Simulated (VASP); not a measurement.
Here is a VASP 6.6.1 calculation.

Contents of INCAR:

```
PREC = Accurate
ENCUT = 400
EDIFF = 1E-8
ISMEAR = 0
SIGMA = 0.01
LREAL = False
LASPH = True
NELM = 120
ALGO = Normal
ISIF = 2
LWAVE = False
LCHARG = False
GGA = CA
LEFG = True
NBANDS = 86
GGA_COMPAT = False
```

Contents of KPOINTS:

```
regular mesh
0
Gamma
  3 3 3
```

Contents of POSCAR:

```
CdSe
1.0
    0.0000000000      6.1405423972      6.1405423972
    6.1405423972      0.0000000000      6.1405423972
    6.1405423972      6.1405423972      0.0000000000
Cd Se
8 8
Direct
    0.0000000000      0.0000000000      0.0000000000
    0.0000000000      0.0000000000      0.5000000000
    0.0000000000      0.5000000000      0.0000000000
    0.0000000000      0.5000000000      0.5000000000
    0.5000000000      0.0000000000      0.0000000000
    0.5000000000      0.0000000000      0.5000000000
    0.5000000000      0.5000000000      0.0000000000
    0.5000000000      0.5000000000      0.5000000000
    0.3750000000      0.3750000000      0.3750000000
    0.3750000000      0.3750000000      0.8750000000
    0.3750000000      0.8750000000      0.3750000000
    0.3750000000      0.8750000000      0.8750000000
    0.8750000000      0.3750000000      0.3750000000
    0.8750000000      0.3750000000      0.8750000000
    0.8750000000      0.8750000000      0.3750000000
    0.8750000000      0.8750000000      0.8750000000
```

Potentials or basis: VASP PAW LDA potentials, release 64 (Cd, Se).

Command:

```sh
$ cat potpaw_LDA.64/Cd/POTCAR potpaw_LDA.64/Se/POTCAR > POTCAR
$ mpirun -np 1 vasp_std > vasp.out
```

**Question.** Predict the pressure.

**Answer.** -3.3 GPa.

**Question.** What does it give for the band gap on the k mesh?

**Answer.** 0.30 eV.

Caveat: the cell stands under tension; semilocal functionals underestimate gaps, and a narrow one can read as zero.

Cost: the VASP run behind this (16 atoms in its input) took 4.6 min (wall time) on one MPI rank of Intel Xeon 8259CL. The host was shared with other jobs.
